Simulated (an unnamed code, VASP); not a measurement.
Two plane-wave programs on SrO

```
Sr O
1.0
     0.08600    2.66589    2.66589
     2.66589    0.08600    2.66589
     2.66589    2.66589    0.08600
Sr O
1 1
Direct
  0.00000 0.00000 0.00000
  0.50000 0.50000 0.50000
```

Change from the starting cell: shear_111 strain +5.0%.

Alike in both runs: task single point; functional HSE06; k mesh 6 × 6 × 6; no spin polarisation.

```csv
,VASP,unnamed code
version,VASP 6.6.1,unnamed code
potentials or method,"VASP PAW PBE potentials, release 64 (Sr_sv, O)","plane waves, PAW"
plane-wave cutoff (eV),520,420
occupations,"gaussian, width 0.01 eV",fixed
valence electrons in the cell,16,16
```

```csv
,VASP,unnamed code,unnamed code less VASP
gap on the k mesh at the Fermi level (eV),4.69,4.73,+0.045
pressure (GPa),-4.0,-4.4,-0.42
"traceless stress, the component that is largest in VASP (GPa)",-2.04,-2.04,+0.003
```

The unnamed code's warnings: stress exchange threshold loose, stress scf threshold loose.

Time and hardware:

- unnamed code: 24 s of wall time on 4 threads of an Intel Xeon at 2.7 GHz, started by `dft run input.yaml --threads 4 --pin off --max-ram 4608MiB --backend cpu --events-out ev --progress --plain --runs-dir out`.

Each time is that of a single run on a host shared with other jobs, which can slow it. A time includes anything else that the run computed. The unnamed code was a development build. These times show the scale of the cost.
